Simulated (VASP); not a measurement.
# AlAs (gw): single point with PBEsol

AlAs (gw):

```
Al As
1.0
    -0.02901    2.83666    2.83666
     2.83666   -0.02901    2.83666
     2.83666    2.83666   -0.02901
Al As
1 1
Direct
  0.99923 0.99923 0.99923
  0.25077 0.25077 0.25077
```

| Item | Value |
| --- | --- |
| Program | VASP 6.6.1 |
| Task | single point |
| Functional | PBEsol |
| Potentials or basis | VASP PAW PBE potentials, release 64 (Al, As) |
| Cutoff | 500 eV |
| k mesh | 6 × 6 × 6 |
| Occupations | gaussian, width 0.01 eV |
| Spin | no spin polarisation |

```yaml
Pressure: -0.7 GPa
Band_gap_on_the_k_mesh: 1.26 eV, indirect (least direct gap 1.72 eV)
```

Stress tensor (GPa, compression positive):
```
-0.75  0.51  0.51
 0.51 -0.75  0.51
 0.51  0.51 -0.75
```

Levels at points of the mesh, in eV from the valence-band top:
| k point | band 1 | band 2 | band 3 | band 4 | band 5 | band 6 | band 7 | band 8 | band 9 |
| --- | --- | --- | --- | --- | --- | --- | --- | --- | --- |
| (0.00, 0.00, 0.00) | -11.85 | -0.12 | -0.12 | 0.00 | 1.72 | 4.08 | 4.08 | 4.26 | 8.51 |
| (0.50, 0.00, 0.00) | -10.48 | -5.60 | -0.90 | -0.84 | 1.96 | 4.52 | 4.59 | 7.48 | 10.73 |
| (0.50, 0.50, 0.00) | -9.94 | -5.45 | -2.28 | -2.16 | 1.26 | 2.14 | 9.99 | 10.04 | 11.37 |
| (0.50, 0.50, 0.50) | -10.42 | -5.55 | -0.96 | -0.96 | 1.79 | 4.45 | 4.45 | 7.37 | 10.87 |

Run time: 16 s on 1 thread of Intel(R) Xeon(R) 6975P-C (Granite Rapids) (shared host), peak memory 0.16 GiB.

Caveat: the PAW data sets were made with another functional, which shifts forces and pressure a little. A hybrid or GW would open this gap; PBEsol tends to underestimate it.
